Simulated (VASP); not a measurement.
Write the native input for VASP 6.6.1 that does the following.

```yaml
Task: relaxation of cell and atoms
Functional: revPBE
Potentials_or_basis: VASP PAW PBE potentials, release 64 (Sc_sv)
Cutoff: 600 eV
k_mesh: 10 × 10 × 10
Occupations: fermi-dirac, width 0.05 eV
Spin: no spin polarisation
Dipole_correction: no
Further_INCAR_settings: ALGO = Fast; EDIFF = 1e-06; IBRION = 2; EDIFFG = -0.01; NSW = 60; ISIF = 3
```

The structure of Sc lies in POSCAR:

```
Sc
1.0
    3.2019616822      0.0000000000      0.0000000000
    1.5021078373      2.8441406042      0.0000000000
    1.5489936237      0.9264468030      2.6741812389
Sc
1
Direct
    0.0000000000      0.0000000000      0.0000000000
```

These files were run (other wordings do the same):

INCAR

```
SYSTEM = Sc
PREC = Accurate ; ENCUT = 600
EDIFF = 1E-6 ; ISMEAR = -1
SIGMA = 0.05 ; LREAL = .FALSE.
LASPH = .TRUE. ; NELM = 100
ALGO = Fast ; ISIF = 3
LWAVE = .FALSE. ; LCHARG = .FALSE.
GGA = RE ; IBRION = 2
NSW = 60 ; EDIFFG = -0.01
```

KPOINTS

```
Automatic mesh
0
G
  10 10 10
  0 0 0
```

Potentials or basis: VASP PAW PBE potentials, release 64 (Sc_sv).

Run with:

```console
$ cat potpaw_PBE.64/Sc_sv/POTCAR > POTCAR
$ mpirun -np 1 vasp_std > vasp.out
```

It gave:

```json
{
 "Relaxed volume": "25.47 Å³/atom",
 "Relaxed cell": "a = 3.299 Å, b = 3.299 Å, c = 3.310 Å, α = 59.87°, β = 59.87°, γ = 60.24°",
 "Space group after relaxing (to 0.1 Å)": "Fm-3m (No. 225)",
 "Energy gained by relaxing": "13.0 meV/atom",
 "Ionic steps": "6",
 "Pressure after relaxing": "0.0 GPa",
 "Band gap on the k mesh": "zero (an odd number of electrons rules out a gap without spin polarisation)"
}
```

Caveat: the PAW data sets were made with another functional, which shifts forces and pressure a little.

Wall time 4.5 min on 1 thread of Intel(R) Xeon(R) 6975P-C (Granite Rapids), with other jobs on the host, peak memory 0.29 GiB.
